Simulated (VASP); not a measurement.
## Fe: single point with RPBE

Crystal: Fe.

```
Fe
1.0
     0.00000    2.42511    2.42511
     2.42511    0.00000    2.42511
     2.42511    2.42511    0.00000
Fe
2
Direct
  0.12500 0.12500 0.12500
  0.87500 0.87500 0.87500
```

This cell differs from its parent crystal: volume scaled by 0.96.

```
Program             : VASP 6.6.1
Task                : single point
Functional          : RPBE
Potentials or basis : VASP PAW PBE potentials, release 64 (Fe)
Cutoff              : 520 eV
k mesh              : 12 × 12 × 12
Occupations         : fermi-dirac, width 0.1 eV
Spin                : no spin polarisation
```

* Pressure: 4.8 GPa
* Band gap on the k mesh: zero (band 8 reaches 4.12 eV, above the bottom of band 9 at 3.44 eV)

Levels at points of the mesh, in eV from the Fermi level:
| k point | band 6 | band 7 | band 8 | band 9 | band 10 | band 11 |
| --- | --- | --- | --- | --- | --- | --- |
| (0.00, 0.00, 0.00) | -2.49 | -0.40 | -0.40 | -0.40 | 1.25 | 1.25 |
| (0.50, 0.00, 0.00) | -2.51 | -1.10 | 0.17 | 0.17 | 1.00 | 1.00 |
| (0.50, 0.50, 0.00) | -1.38 | -0.75 | -0.75 | 1.20 | 1.20 | 2.77 |

Wall time 14 s on 1 thread of Intel(R) Xeon(R) 6975P-C (Granite Rapids), with other jobs on the host, peak memory 0.16 GiB.

Caveat: the PAW data sets were made with another functional, which shifts forces and pressure a little; the run has no spin polarisation. Spin polarisation is off, so any magnetic state and its effect on volume and gap are missing.
